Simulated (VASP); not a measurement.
# HPt6 in VASP: further runs, part 2 of 2

VASP 6.6.1. Earlier steps stand in the parts before.

### Step 3. Single point, PBE

File INCAR:

```
PREC = Accurate
ENCUT = 520
EDIFF = 1E-7
ISMEAR = 0
SIGMA = 0.1
LREAL = F
LASPH = T
NELM = 80
ALGO = Normal
ISIF = 2
LWAVE = F
LCHARG = F
LDIPOL = T
IDIPOL = 3
DIPOL = 0.5 0.5 0.306
GGA = PE
NBANDS = 74
```

File KPOINTS:

```
Automatic mesh
0
Gamma
  6 6 1
```

File POSCAR:

```
HPt6
1.0
    5.6143281343      0.0000000000      0.0000000000
   -2.8071640672      4.8621507895      0.0000000000
    0.0000000000      0.0000000000     22.6192653717
Pt H
12 2
Direct
    0.3333333333      0.1666666667      0.1768404028
    0.3333333333      0.6666666667      0.1768404028
    0.8333333333      0.1666666667      0.1768404028
    0.8333333333      0.6666666667      0.1768404028
    0.1666666667      0.3333333333      0.2789526245
    0.1666666667      0.8333333333      0.2789526245
    0.6666666667      0.3333333333      0.2789526245
    0.6666666667      0.8333333333      0.2789526245
    0.0000000000      0.0000000000      0.3810585901
    0.0000000000      0.5000000000      0.3810585901
    0.5000000000      0.0000000000      0.3810585901
    0.5000000000      0.5000000000      0.3810585901
    0.1892758446      0.3785516892      0.4716892966
    0.3107241554      0.6214483108      0.4716892966
```

Potentials or basis: VASP PAW PBE potentials, release 64 (Pt, H).

Launch:

```bash
cat potpaw_PBE.64/Pt/POTCAR potpaw_PBE.64/H/POTCAR > POTCAR
mpirun -np 1 vasp_std > vasp.out
```

OUTCAR:

```text
PREC = Accurate
   ENCUT = 520
   EDIFF = 1E-7
   ISMEAR = 0
   LREAL = F
   LASPH = T
   NELM = 80
   ISIF = 2
   GGA = PE

 ion  position               nearest neighbor table
   1  0.333  0.167  0.177-   4 2.81   4 2.81   3 2.81   3 2.81   2 2.81   2 2.81   5 2.82   7 2.82
                             6 2.82
   2  0.333  0.667  0.177-   3 2.81   3 2.81   4 2.81   4 2.81   1 2.81   1 2.81   6 2.82   8 2.82
                             5 2.82
   3  0.833  0.167  0.177-   2 2.81   2 2.81   1 2.81   1 2.81   4 2.81   4 2.81   7 2.82   5 2.82
                             8 2.82
   4  0.833  0.667  0.177-   1 2.81   1 2.81   2 2.81   2 2.81   3 2.81   3 2.81   8 2.82   6 2.82
                             7 2.82
   5  0.167  0.333  0.279-   8 2.81   8 2.81   7 2.81   7 2.81   6 2.81   6 2.81  12 2.82   9 2.82
                            10 2.82   1 2.82   3 2.82   2 2.82
   6  0.167  0.833  0.279-   7 2.81   7 2.81   8 2.81   8 2.81   5 2.81   5 2.81  11 2.82  10 2.82
                             9 2.82   2 2.82   4 2.82   1 2.82
   7  0.667  0.333  0.279-   6 2.81   6 2.81   5 2.81   5 2.81   8 2.81   8 2.81  10 2.82  11 2.82
                            12 2.82   3 2.82   1 2.82   4 2.82
[... 1216 lines left out ...]
  --------------------------------------------------------------------------------------
  -------------------------------------------------------------------------------------
  Total      -18.4031557    -21.7696490     -2.1396980      0.0000000     -0.1526522      0.0000000
  in kB      -47.7527262    -56.4881431     -5.5521138      0.0000000     -0.3961037      0.0000000
  external PRESSURE =     -36.5976610 kB  Pullay stress =       0.0000000 kB

 VOLUME and BASIS-vectors are now :
 -----------------------------------------------------------------------------
  energy-cutoff  :      520.00
  volume of cell :      617.45
      direct lattice vectors                 reciprocal lattice vectors
     5.614328134  0.000000000  0.000000000     0.178115703  0.102835149  0.000000000
    -2.807164067  4.862150790  0.000000000     0.000000000  0.205670298  0.000000000
     0.000000000  0.000000000 22.619265372     0.000000000  0.000000000  0.044210101

 POSITION                                       TOTAL-FORCE (eV/Angst)
 -----------------------------------------------------------------------------------
      1.40358      0.81036      4.00000         0.002905     -0.009769      0.032895
     -0.00000      3.24143      4.00000        -0.000000      0.013854      0.053600
      4.21075      0.81036      4.00000        -0.002905     -0.009769      0.032895
      2.80716      3.24143      4.00000        -0.000000      0.029821      0.074535
      0.00000      1.62072      6.30970         0.000000     -0.061008     -0.188902
     -1.40358      4.05179      6.30970         0.002097      0.013265     -0.020328
      2.80716      1.62072      6.30970        -0.000000      0.045340      0.030893
      1.40358      4.05179      6.30970        -0.002097      0.013265     -0.020328
      0.00000      0.00000      8.61927         0.000000     -0.042232      0.028394
     -1.40358      2.43108      8.61927        -0.007774      0.018937      0.339615
      2.80716      0.00000      8.61927         0.000000     -0.022705      0.040369
      1.40358      2.43108      8.61927         0.007774      0.018937      0.339615
     -0.00000      1.84058     10.66927        -0.000000      3.139199     -0.365997
     -0.00000      3.02158     10.66927         0.000000     -3.147135     -0.377255
 -----------------------------------------------------------------------------------
    total drift:                               -0.000000      0.000061     -0.000003

  FREE ENERGIE OF THE ION-ELECTRON SYSTEM (eV)
  ---------------------------------------------------
  free  energy   TOTEN  =       -73.4804180564 eV

  energy  without entropy=      -73.3172891385  energy(sigma->0) =      -73.39885360

 vacuum level on the upper side and lower side of the slab         4.616         5.169
```

Run time: 74 min. Hardware: 1 thread of Intel Xeon 8259CL, shared host; peak memory 0.88 GiB.

Results:

```
Free energy            : -73.4804 eV
Largest force          : 3.170 eV/Å
Band gap on the k mesh : zero (bands 61 and 62 overlap by 0.76 eV)
```

Forces on the atoms (eV/Å):
```
Pt   0.003 -0.010  0.033
Pt   0.000  0.014  0.054
Pt  -0.003 -0.010  0.033
Pt   0.000  0.030  0.075
Pt   0.000 -0.061 -0.189
Pt   0.002  0.013 -0.020
Pt   0.000  0.045  0.031
Pt  -0.002  0.013 -0.020
Pt   0.000 -0.042  0.028
Pt  -0.008  0.019  0.340
Pt   0.000 -0.023  0.040
Pt   0.008  0.019  0.340
H    0.000  3.139 -0.366
H    0.000 -3.147 -0.377
```

Caveat: spin-orbit coupling is left out, which moves the levels of the heavy elements.
